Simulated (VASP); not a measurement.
# SnO (C2/m) in VASP: single point with PBEsol

Aim: the single point of SnO with PBEsol.

Everything below comes from runs of VASP 6.6.1. Logs are shortened: lines on timing, memory, paths and dates and some standing lists are left out, and cuts for length are marked.

## (1) The cell of the first run

The structure is monoclinic, space group C2/m (No. 12). The conventional cell has a = 5.382 Å, b = 5.382 Å, c = 4.753 Å, α = 90.00°, β = 90.00°, γ = 90.00°. Within 2.9 Å of Sn (site symmetry m) lie 4 O at 2.20 to 2.25 Å. O (site symmetry 2) has 4 Sn at 2.20 to 2.25 Å and 4 O at 2.68 to 2.71 Å within 2.9 Å.

## (2) Single point, PBEsol (atoms displaced along a vibrational mode)

File INCAR:

```
PREC = Accurate
ENCUT = 520
EDIFF = 1E-7
ISMEAR = 0
SIGMA = 0.15
LREAL = F
LASPH = T
NELM = 100
ALGO = Normal
ISIF = 2
LWAVE = F
LCHARG = F
GGA = PS
NBANDS = 28
```

File KPOINTS:

```
Automatic mesh
0
Gamma
  12 12 10
```

File POSCAR:

```
SnO
1.0
    3.8053768948      0.0000000000      0.0000000000
    0.0000000000      3.8053768948      0.0000000000
    0.0000000000      0.0000000000      4.7531851815
Sn O
2 2
Direct
   -0.0092908902      0.4907091098      0.2423986461
    0.5092908902      0.0092908902      0.7576013539
    0.0013930128     -0.0013930128      0.0000000000
    0.4986069872      0.5013930128      0.0000000000
```

Potentials or basis: VASP PAW PBE potentials, release 64 (Sn_d, O).

Run with:

```
$ cat potpaw_PBE.64/Sn_d/POTCAR potpaw_PBE.64/O/POTCAR > POTCAR
$ mpirun -np 1 vasp_std > vasp.out
```

OUTCAR:

```text
PREC = Accurate
   ENCUT = 520
   EDIFF = 1E-7
   ISMEAR = 0
   LREAL = F
   LASPH = T
   NELM = 100
   ISIF = 2
   GGA = PS

 ion  position               nearest neighbor table
   1  0.991  0.491  0.242-   3 2.20   4 2.20   4 2.25   3 2.25   2 3.47   2 3.54   2 3.54   2 3.56
                             2 3.62   2 3.64   2 3.64   2 3.71
   2  0.509  0.009  0.758-   3 2.20   4 2.20   4 2.25   3 2.25   1 3.47   1 3.54   1 3.54   1 3.56
                             1 3.62   1 3.64   1 3.64   1 3.71
   3  0.001  0.999  0.000-   1 2.20   2 2.20   2 2.25   1 2.25
   4  0.499  0.501  0.000-   1 2.20   2 2.20   2 2.25   1 2.25

  LATTYP: Found a simple tetragonal cell.
 ALAT       =     3.8053768948
 C/A-ratio  =     1.2490708050

  Lattice vectors:

 A1 = (   3.8053768948,   0.0000000000,   0.0000000000)
 A2 = (   0.0000000000,   3.8053768948,   0.0000000000)
 A3 = (   0.0000000000,   0.0000000000,   4.7531851815)

Analysis of symmetry for initial positions (statically):
=====================================================================
 Subroutine PRICEL returns:
 Original cell was already a primitive cell.

 Routine SETGRP: Setting up the symmetry group for a
 simple tetragonal supercell.

 Subroutine GETGRP returns: Found  4 space group operations
 (whereof  2 operations were pure point group operations)
 out of a pool of 16 trial point group operations.

The static configuration has the point symmetry C_2 .
 The point group associated with its full space group is C_2h.

Analysis of symmetry for dynamics (positions and initial velocities):
=====================================================================
 Subroutine PRICEL returns:
 Original cell was already a primitive cell.

 Routine SETGRP: Setting up the symmetry group for a
 simple tetragonal supercell.

 Subroutine GETGRP returns: Found  4 space group operations
 (whereof  2 operations were pure point group operations)
 out of a pool of 16 trial point group operations.

The dynamic configuration has the point symmetry C_2 .
 The point group associated with its full space group is C_2h.

 Subroutine INISYM returns: Found  4 space group operations
 (whereof  2 operations are pure point group operations),
 and found     1 'primitive' translations

----------------------------------------------------------------------------------------

                                     Primitive cell

  volume of cell :      68.8304

  direct lattice vectors                    reciprocal lattice vectors
     3.805376895  0.000000000  0.000000000     0.262786060  0.000000000  0.000000000
     0.000000000  3.805376895  0.000000000     0.000000000  0.262786060  0.000000000
     0.000000000  0.000000000  4.753185182     0.000000000  0.000000000  0.210385239

  length of vectors
     3.805376895  3.805376895  4.753185182     0.262786060  0.262786060  0.210385239

  position of ions in fractional coordinates (direct lattice)
     0.990709110  0.490709110  0.242398646
     0.509290890  0.009290890  0.757601354
     0.001393013  0.998606987  0.000000000
     0.498606987  0.501393013  0.000000000

  ion indices of the primitive-cell ions
   primitive index   ion index
                 1           1
                 2           2
                 3           3
                 4           4

----------------------------------------------------------------------------------------

 KPOINTS: Automatic mesh

Automatic generation of k-mesh.
 Grid dimensions read from file:
 generate k-points for:   12   12   10

 Generating k-lattice:

  Cartesian coordinates                     Fractional coordinates (reciprocal lattice)
     0.021898838  0.000000000  0.000000000     0.083333333  0.000000000  0.000000000
     0.000000000  0.021898838  0.000000000     0.000000000  0.083333333  0.000000000
     0.000000000  0.000000000  0.021038524     0.000000000  0.000000000  0.100000000

  Length of vectors
     0.021898838  0.021898838  0.021038524

  Shift w.r.t. Gamma in fractional coordinates (k-lattice)
     0.000000000  0.000000000  0.000000000

 Subroutine IBZKPT returns following result:
 ===========================================

 Found    398 irreducible k-points:

 Following reciprocal coordinates:
            Coordinates               Weight
  0.000000  0.000000  0.000000      1.000000
  0.083333  0.000000  0.000000      4.000000
  0.166667  0.000000  0.000000      4.000000
  0.250000  0.000000  0.000000      4.000000
  0.333333  0.000000  0.000000      4.000000
  0.416667  0.000000  0.000000      4.000000
[... 16 lines left out ...]
  0.333333  0.166667  0.000000      4.000000
 -0.166667  0.333333  0.000000      4.000000
 [... further k-points ...]
   k-points           NKPTS =    398   k-points in BZ     NKDIM =    398   number of bands    NBANDS=     28
   number of dos      NEDOS =    301   number of ions     NIONS =      4
   total plane-waves  NPLWV =  28224
   dimension x,y,z NGX =    28 NGY =   28 NGZ =   36
   dimension x,y,z NGXF=    56 NGYF=   56 NGZF=   72
   ions per type =               2   2
   NGX,Y,Z   is equivalent  to a cutoff of  12.23, 12.23, 12.59 a.u.
   NGXF,Y,Z  is equivalent  to a cutoff of  24.46, 24.46, 25.18 a.u.
 SYSTEM =  unknown system
   PREC   = accura    normal or accurate (medium, high low for compatibility)
   ISTART =      0    job   : 0-new  1-cont  2-samecut
   ICHARG =      2    charge: 1-file 2-atom 10-const
   ISPIN  =      1    spin polarized calculation?
   LNONCOLLINEAR =      F non collinear calculations
   LSORBIT =      F    spin-orbit coupling
   LASPH  =      T    aspherical Exc in radial PAW
   ENCUT  =  520.0 eV  38.22 Ry    6.18 a.u.   7.08  7.08  8.84*2*pi/ulx,y,z
   NELM   =    100;   NELMIN=  2; NELMDL= -5     # of ELM steps
   EDIFF  = 0.1E-06   stopping-criterion for ELM
   LREAL  =      F    real-space projection
   EDIFFG = 0.1E-05   stopping-criterion for IOM
   NSW    =      0    number of steps for IOM
   IBRION =     -1    ionic relax: 0-MD 1-quasi-New 2-CG
   NFREE  =      0    steps in history (QN), initial steepest desc. (CG)
   ISIF   =      2    stress and relaxation
   ISYM   =      2    0-nonsym 1-usesym 2-fastsym
   POTIM  = 0.5000    time-step for ionic-motion
   TEBEG  =    0.0;   TEEND  =   0.0 temperature during run
   PSTRESS=    0.0 pullay stress
   NELECT =      40.0000    total number of electrons
   NUPDOWN=      -1.0000    fix difference up-down
   EMIN   =  10.00;   EMAX   =-10.00  energy-range for DOS
   EFERMI =   0.00;   METHOD = LEGACY
   ISMEAR =     0;   SIGMA  =   0.15  broadening in eV -4-tet -1-fermi 0-gaus
   EFERMI_NEDOS =   21; number of points for ismear=-14 and -15
   IALGO  =     38    algorithm
   IMIX   =      4    mixing-type and parameters
     AMIX     =   0.40;   BMIX     =  1.00
     AMIX_MAG =   1.60;   BMIX_MAG =  1.00
  volume/ion in A,a.u.               =      17.21       116.12
  Fermi-wavevector in a.u.,A,eV,Ry     =   1.366160  2.581667 25.393809  1.866392
  Thomas-Fermi vector in A             =   2.492325
   LORBIT       =      0    0 simple, 1 ext, 2 COOP (PROOUT), +10 PAW based schemes
   GGA     = PS    functional components
   LHFCALC =     F    Hartree Fock is set to
   AEXX    =    0.0000 exact exchange contribution
   IVDW    =     0    specifies the selected vdW correction
   LEPSILON=     F    determine dielectric tensor
   LRPA    =     F    only Hartree local field effects (RPA)
 non-spin polarized calculation
 Gauss-broadening in eV      SIGMA  =   0.15
  energy-cutoff  :      520.00
  volume of cell :       68.83
 maximum number of plane-waves:      1872
   NGX = 15   NGY = 15   NGZ = 17

 number of electron      39.9999987 magnetization

 Free energy of the ion-electron system (eV)
  ---------------------------------------------------
  ext. energy  EPLUGINS =         0.00000000
  ---------------------------------------------------
  free energy    TOTEN  =       -24.20088154 eV

  energy without entropy =      -24.19909898  energy(sigma->0) =      -24.19999026

 E-fermi :   7.2916     XC(G=0): -10.5916

 val. band max:        7.2880578236   @ k =   0.5000   0.5000   0.1000
 cond. band min:       7.2956021234   @ k =   0.5000   0.5000   0.1000
 fundamental gap:      0.0075442998
 Fermi energy:         7.2916323786

 k-point     1 :       0.0000    0.0000    0.0000
  band No.  band energies     occupation
      1     -14.7212      2.00000
      2     -14.2827      2.00000
      3     -14.2746      2.00000
      4     -14.2636      2.00000
      5     -14.2220      2.00000
      6     -14.2205      2.00000
[... 20 lines left out ...]
     27      13.8664      0.00000
     28      14.2159      0.00000

 k-point     2 :       0.0833    0.0000    0.0000
  band No.  band energies     occupation
      1     -14.7174      2.00000
      2     -14.2829      2.00000
      3     -14.2729      2.00000
      4     -14.2621      2.00000
      5     -14.2227      2.00000
      6     -14.2176      2.00000
[... 20 lines left out ...]
     27      13.9856      0.00000
     28      14.8086      0.00000

 k-point     3 :       0.1667    0.0000    0.0000
  band No.  band energies     occupation
      1     -14.7064      2.00000
      2     -14.3008      2.00000
      3     -14.2676      2.00000
      4     -14.2640      2.00000
      5     -14.2302      2.00000
      6     -14.2241      2.00000
[... 20 lines left out ...]
     27      14.1198      0.00000
     28      16.0938      0.00000

 k-point     4 :       0.2500    0.0000    0.0000
  band No.  band energies     occupation
      1     -14.6892      2.00000
      2     -14.3744      2.00000
      3     -14.2611      2.00000
      4     -14.2591      2.00000
      5     -14.2307      2.00000
      6     -14.2255      2.00000
[... 578 lines left out ...]
     27      15.7490      0.00000
     28      15.8415      0.00000

 k-point    23 :       0.3333    0.1667    0.0000
  band No.  band energies     occupation
      1     -14.6672      2.00000
      2     -14.4986      2.00000
      3     -14.2631      2.00000
      4     -14.2347      2.00000
      5     -14.2294      2.00000
      6     -14.2241      2.00000
[... 20 lines left out ...]
     27      15.2912      0.00000
     28      15.7642      0.00000

 k-point    24 :      -0.1667    0.3333    0.0000
  band No.  band energies     occupation
      1     -14.6683      2.00000
      2     -14.4971      2.00000
      3     -14.2638      2.00000
      4     -14.2355      2.00000
      5     -14.2262      2.00000
      6     -14.2246      2.00000
[... 20 lines left out ...]
     27      15.3019      0.00000
     28      15.7572      0.00000

 [... further k-points ...]

------------------------ aborting loop because EDIFF is reached ----------------------------------------

  FORCE on cell =-STRESS in cart. coord.  units (eV):
  Direction    XX          YY          ZZ          XY          YZ          ZX
  --------------------------------------------------------------------------------------
  -------------------------------------------------------------------------------------
  Total        0.1442383      0.1442383      0.1630387      0.0143641      0.3639533      0.3639520
  in kB        3.3574608      3.3574608      3.7950828      0.3343553      8.4718102      8.4717777
  external PRESSURE =       3.5033348 kB  Pullay stress =       0.0000000 kB

 VOLUME and BASIS-vectors are now :
 -----------------------------------------------------------------------------
  energy-cutoff  :      520.00
  volume of cell :       68.83
      direct lattice vectors                 reciprocal lattice vectors
     3.805376895  0.000000000  0.000000000     0.262786060  0.000000000  0.000000000
     0.000000000  3.805376895  0.000000000     0.000000000  0.262786060  0.000000000
     0.000000000  0.000000000  4.753185182     0.000000000  0.000000000  0.210385239

 POSITION                                       TOTAL-FORCE (eV/Angst)
 -----------------------------------------------------------------------------------
      3.77002      1.86733      1.15217         0.201487      0.201487      0.113693
      1.93804      0.03536      3.60102        -0.201487     -0.201487     -0.113693
      0.00530      3.80008      0.00000         0.001735     -0.001735      0.000000
      1.89739      1.90799      0.00000        -0.001735      0.001735      0.000000
 -----------------------------------------------------------------------------------
    total drift:                                0.000000     -0.000000     -0.000000

  FREE ENERGIE OF THE ION-ELECTRON SYSTEM (eV)
  ---------------------------------------------------
  free  energy   TOTEN  =       -24.2008815388 eV

  energy  without entropy=      -24.1990989822  energy(sigma->0) =      -24.19999026
```

Run time: 10 min. Hardware: 1 thread of Intel Xeon Platinum 8275CL at 3.00GHz (Skylake/Cascade Lake), shared host; peak memory 0.65 GiB.

Results:

```yaml
Free_energy: -24.2009 eV
Pressure: 0.4 GPa
Largest_force: 0.307 eV/Å
Band_gap_on_the_k_mesh: zero (bands 20 and 21 overlap by 0.09 eV)
```

Forces in eV/Å, atoms in the order of the input:
```
Sn   0.201  0.201  0.114
Sn  -0.201 -0.201 -0.114
O    0.002 -0.002  0.000
O   -0.002  0.002  0.000
```

Levels at points of the mesh, in eV from the Fermi level:
| k point | band 16 | band 17 | band 18 | band 19 | band 20 | band 21 | band 22 | band 23 | band 24 | band 25 |
| --- | --- | --- | --- | --- | --- | --- | --- | --- | --- | --- |
| (0.00, 0.00, 0.00) | -6.42 | -3.58 | -3.27 | -3.27 | -0.09 | 2.03 | 4.42 | 4.48 | 4.49 | 5.68 |
| (0.50, 0.00, 0.00) | -5.12 | -5.00 | -4.95 | -2.94 | -2.77 | 3.14 | 3.19 | 5.70 | 5.82 | 5.99 |
| (0.50, 0.50, 0.00) | -5.25 | -2.61 | -2.60 | -1.99 | -1.96 | -0.17 | -0.16 | 4.32 | 4.33 | 7.33 |
| (0.00, 0.00, 0.50) | -3.66 | -3.29 | -3.29 | -3.08 | -2.29 | 1.49 | 2.71 | 2.72 | 3.48 | 7.84 |
| (0.50, 0.00, 0.50) | -5.62 | -4.95 | -4.91 | -1.88 | -1.76 | 2.55 | 2.56 | 5.09 | 5.36 | 6.60 |
| (0.50, 0.50, 0.50) | -5.77 | -2.87 | -2.87 | -2.61 | -2.60 | 2.20 | 2.20 | 4.05 | 4.07 | 5.51 |

Caveat: the cell differs from its parent crystal (atoms displaced along a vibrational mode); semilocal functionals underestimate gaps, and a narrow one can read as zero; the PAW data sets were made with another functional, which shifts forces and pressure a little; spin-orbit coupling is left out, which moves the levels of the heavy elements.
